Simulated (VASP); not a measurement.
A run of VASP 6.6.1 is set up as follows.

INCAR

```
  PREC = Accurate
  ENCUT = 600
  EDIFF = 1E-6
  ISMEAR = 0
  SIGMA = 0.05
  LREAL = F
  LASPH = T
  NELM = 120
  ALGO = Normal
  ISIF = 2
  LWAVE = F
  LCHARG = T
  GGA = PS
  LELF = T
  LVHAR = T
  NBANDS = 18
  GGA_COMPAT = F
```

File KPOINTS:

```
regular mesh
0
Gamma
  12 12 12
```

POSCAR

```
BiO
1.0
    2.8929058998      0.0000000000      0.0000000000
    0.0000000000      2.8929058998      0.0000000000
    0.0000000000      0.0000000000      2.8929058998
Bi O
1 1
Direct
    0.0000000000      0.0000000000      0.0000000000
    0.5000000000      0.5000000000      0.5000000000
```

Potentials or basis: VASP PAW PBE potentials, release 64 (Bi_d, O).

Command:

```sh
$ cat potpaw_PBE.64/Bi_d/POTCAR potpaw_PBE.64/O/POTCAR > POTCAR
$ mpirun -np 1 vasp_std > vasp.out
```

(1) What does it give for the pressure?

(2) Predict the band gap on the k mesh.

## Answers

(1) 61.6 GPa.

(2) zero (an odd number of electrons rules out a gap without spin polarisation).

Caveat: the cell stands under pressure; the PAW data sets were made with another functional, which shifts forces and pressure a little; spin-orbit coupling is left out, which moves the levels of the heavy elements; an odd number of electrons without spin polarisation forces a metal; a magnetic or distorted state may lie lower.

Cost: the PBEsol single point behind this (2 atoms in its input) needed 17 s of wall time on one MPI rank of Intel Xeon 8481C. The host was shared with other jobs, which can slow a run.
